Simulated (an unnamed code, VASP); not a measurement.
# CsLaGe: VASP beside the unnamed code

```
Cs La Ge
1.0
     2.69001    1.55308   10.28810
    -2.69001    1.55308   10.28810
     0.00000   -3.10616   10.28810
Cs La Ge
2 2 2
Direct
  0.50000 0.50000 0.50000
  0.00000 0.00000 0.00000
  0.37896 0.37896 0.37896
  0.62104 0.62104 0.62104
  0.72776 0.72776 0.72776
  0.27224 0.27224 0.27224
```

Alike in both runs: functional PBE; k mesh 3 × 3 × 3; occupations gaussian, width 0.1 eV; no spin polarisation.

The unnamed code relaxed the structure, and its values are those at the end. VASP's run is a single point on that final structure, the one shown.

```csv
,VASP,unnamed code
version,VASP 6.6.1,unnamed code
potentials or method,"VASP PAW PBE potentials, release 64 (Cs_sv, La, Ge_d)","scalar-relativistic, plane waves, PAW"
plane-wave cutoff (eV),520,420
valence electrons in the cell,68,68
```

The unnamed code gave:

| Quantity | Value |
| --- | --- |
| gap on the k mesh at the Fermi level (eV) | 0.45 |
| least direct gap on the mesh (eV) | 0.54 |
| pressure (GPa) | 0.1 |
| rms of the force components (eV/Å) | 0.010 |

Question: Which values does VASP return?

Answer: gap on the k mesh at the Fermi level (eV): 0.44; least direct gap on the mesh (eV): 0.53; pressure (GPa): 0.1; rms of the force components (eV/Å): 0.014.

With one functional, cell and mesh, what is left measures potentials, basis and numerics.

The k mesh is coarse, so the values compare programs but aren't converged. Spin-orbit coupling is off throughout.

Cost of the runs:

- unnamed code: 192 s of wall time on 1 thread of an Arm Neoverse V2, started by `dft run input.yaml --threads 1 --pin off --max-ram 2560MiB --backend cpu --events-out ev --progress --plain --runs-dir out`.

Each time is that of a single run on a host shared with other jobs, which can slow it. The unnamed code's time covers its whole relaxation, of 32 steps. The unnamed code was a development build.
